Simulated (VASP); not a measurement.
A run of VASP 6.6.1 is set up as follows.

Contents of INCAR:

```
  PREC = Accurate
  ENCUT = 520
  EDIFF = 1E-8
  ISMEAR = -1
  SIGMA = 0.02
  LREAL = False
  LASPH = True
  NELM = 80
  ALGO = Normal
  ISIF = 2
  LWAVE = False
  LCHARG = False
  GGA = CA
  LEFG = True
  NBANDS = 27
```

The input KPOINTS:

```
regular mesh
0
Gamma
  10 10 10
```

Contents of POSCAR:

```
ZrBr
1.0
    1.7397956548      1.0044714896      9.2941994501
   -1.7397956548      1.0044714896      9.2941994501
    0.0000000000     -2.0089429792      9.2941994501
Zr Br
2 2
Direct
    0.2092000000      0.2092000000      0.2092000000
    0.7908000000      0.7908000000      0.7908000000
    0.3917000000      0.3917000000      0.3917000000
    0.6083000000      0.6083000000      0.6083000000
```

Potentials or basis: VASP PAW LDA potentials, release 64 (Zr_sv, Br).

The run is started by

```console
$ cat potpaw_LDA.64/Zr_sv/POTCAR potpaw_LDA.64/Br/POTCAR > POTCAR
$ mpirun -np 1 vasp_std > vasp.out
```

(1) Estimate the pressure.

(2) What does it give for the band gap on the k mesh?

(3) What does it give for the largest force?

Answers

(1) -1.5 GPa.

(2) zero (bands 19 and 20 overlap by 0.29 eV).

(3) 0.475 eV/Å.

Caveat: without QUAD_EFG the Cq values of the log hold for a quadrupole moment of 1 mb, not for the nuclei.

The VASP run behind this (4 atoms in its input) took 45 min on one MPI rank of Intel Xeon Platinum 8259CL (Skylake/Cascade Lake). The host was shared with other jobs.
